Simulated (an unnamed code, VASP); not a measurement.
# Two plane-wave programs on Ni

```xyz
1
Lattice="0.0000 1.7104 1.7104 1.7104 0.0000 1.7104 1.7104 1.7104 0.0000" Properties=species:S:1:pos:R:3 pbc="T T T"
Ni    0.0000    0.0000    0.0000
```

Alike in both runs: task single point; functional LDA; k mesh 17 × 17 × 17; occupations fermi-dirac, width 0.1 eV; no spin polarisation.

|  | VASP | unnamed code |
| --- | --- | --- |
| version | VASP 6.6.1 | unnamed code |
| potentials or method | VASP PAW LDA potentials, release 64 (Ni), cutoff 600 eV | plane waves (420 eV) with PAW, scalar-relativistic |
| valence electrons in the cell | 10 | 18 |

VASP gave:

| Property | Result |
| --- | --- |
| pressure (GPa) | -0.2 |

Question: Estimate the unnamed code's values.

Answer: Pressure (GPa): 0.0.

LDA's correlation is that of Perdew and Zunger in VASP and of Perdew and Wang (1992) in the unnamed code. VASP's potentials hold 10 valence electrons a cell and the unnamed code's 18, so a difference there can come from the potentials and not from the codes.

Cost of the runs:

|  | VASP | unnamed code |
| --- | --- | --- |
| wall time | not given | 1.1 s |
| run on | 1 core | 2 threads |
| processor | Intel Xeon 6975P-C | Arm Neoverse V1 |
| launch command | `mpirun -np 1 vasp_std > vasp.out` | `dft run input.yaml --threads 2 --pin off --max-ram 5120MiB --backend cpu --events-out ev --progress --plain --runs-dir out` |

Each run was timed once on a shared host, so it is rough. A time includes anything else that the run computed. The unnamed code was a development build. These times show the scale of the cost.
